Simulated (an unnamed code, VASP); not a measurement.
# Ge in VASP and in the unnamed code

```xyz
2
Lattice="1.9406 -2.0742 0.0000 1.9406 2.0742 0.0000 0.0000 0.0000 5.9921" Properties=species:S:1:pos:R:3 pbc="T T T"
Ge    1.9406    0.0000    4.8562
Ge    1.9406    0.0000    1.1360
```

Alike in both runs: task relaxation of cell and atoms; functional PBE; k mesh 6 × 6 × 4; occupations gaussian, width 0.1 eV; no spin polarisation.

```csv
,VASP,unnamed code
version,VASP 6.6.1,unnamed code
potentials or method,"VASP PAW PBE potentials, release 64 (Ge_d), cutoff 600 eV","scalar-relativistic, plane waves, PAW"
valence electrons in the cell,28,28
```

```csv
,VASP,unnamed code,unnamed code less VASP
"gap on the k mesh at the Fermi level, each at its own relaxed structure (eV)",none,none,-
relaxed volume (Å³/atom),19.98,19.99,+0.010
relaxed cell length with the largest relative difference (Å),5.305,5.297,-0.0082
```

A gap of «none» marks a metal or a gap that the smearing closes.

The k mesh is coarse, so the values compare programs but aren't converged. Noted on VASP's run: the volume moved by over 15 %.

How long it took:

- unnamed code: 39 s of wall time on 1 thread of an Arm Neoverse N1, started by `dft run input.yaml --threads 1 --pin off --max-ram 2560MiB --backend cpu --events-out ev --progress --plain --runs-dir out`.

Each time is that of a single run on a host shared with other jobs, which can slow it. The unnamed code's time covers its whole relaxation, of 12 steps. The unnamed code was a development build.
